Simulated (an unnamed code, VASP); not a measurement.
# Two plane-wave programs on SrGa3

File INCAR:

```
PREC = Accurate
ENCUT = 520
EDIFF = 1E-7
ISMEAR = 0
SIGMA = 0.05
LREAL = False
LASPH = True
NELM = 100
ALGO = Fast
ISIF = 2
LWAVE = False
LCHARG = False
GGA = PE
NBANDS = 32
```

The input KPOINTS:

```
regular mesh
0
Gamma
  8 8 8
```

The input POSCAR:

```
SrGa3
1.0
    4.5689908197      0.0248423606     -0.0386951899
    0.0248423606      4.4602892797      0.0240595265
   -0.0386951899      0.0240595265      4.5501380406
Sr Ga
1 3
Direct
   -0.0112392022      0.0046594133      0.0100879415
   -0.0032727094      0.4930168917      0.5012974510
    0.4957630050      0.5097233172     -0.0283503041
    0.5187489066     -0.0073996221      0.5169649115
```

Input for the unnamed code:

```yaml
crystal:
  lattice:
    - [4.5689908197, 0.0248423606, -0.0386951899]
    - [0.0248423606, 4.4602892797, 0.0240595265]
    - [-0.0386951899, 0.0240595265, 4.5501380406]
  atoms:
    - { symbol: Sr, position: [-0.0112392022, 0.0046594133, 0.0100879415] }
    - { symbol: Ga, position: [-0.0032727094, 0.4930168917, 0.501297451] }
    - { symbol: Ga, position: [0.495763005, 0.5097233172, -0.0283503041] }
    - { symbol: Ga, position: [0.5187489066, -0.0073996221, 0.5169649115] }
basis:
  ecutwfc: 420
  ecutrho_ratio: 4
kpoints:
  mp_grid: { grid: [8, 8, 8] }
hamiltonian:
  xc: pbe
scf:
  occupations: { method: gaussian, width: 0.05 }
output:
  forces: true
  stress: true
  eigenvalues: true
```

Change from the starting cell: all atoms moved at random (sigma 0.1 Å), cell strained at random (1 %).

Alike in both runs: task single point; functional PBE; k mesh 8 × 8 × 8; occupations gaussian, width 0.05 eV; no spin polarisation.

|  | VASP | unnamed code |
| --- | --- | --- |
| version | VASP 6.6.1 | unnamed code |
| potentials or method | VASP PAW PBE potentials, release 64 (Sr_sv, Ga_d), cutoff 520 eV | scalar-relativistic, plane waves, PAW |
| valence electrons in the cell | 49 | 49 |

|  | VASP | unnamed code | unnamed code less VASP |
| --- | --- | --- | --- |
| gap on the k mesh at the Fermi level (eV) | none | none | - |
| pressure (GPa) | 0.5 | 0.4 | -0.11 |
| traceless stress, the component that is largest in VASP (GPa) | 0.65 | 0.65 | -0.002 |
| rms of the force components (eV/Å) | 0.179 | 0.177 | -0.0018 |

Atom by atom the forces differ by 0.002 eV/Å (rms over components). A gap of «none» marks a metal or a gap that the smearing closes. With one functional, cell and mesh, what is left measures potentials, basis and numerics.

How long it took:

- unnamed code: 42 s of wall time on 2 threads of an Arm Neoverse V1, started by `dft run input.yaml --threads 2 --pin off --max-ram 2662MiB --backend cpu --events-out ev --progress --plain --runs-dir out`.

Each time is that of a single run on a shared host, so it is rough. A time includes anything else that the run computed. The unnamed code was a development build. These times show the scale of the cost.
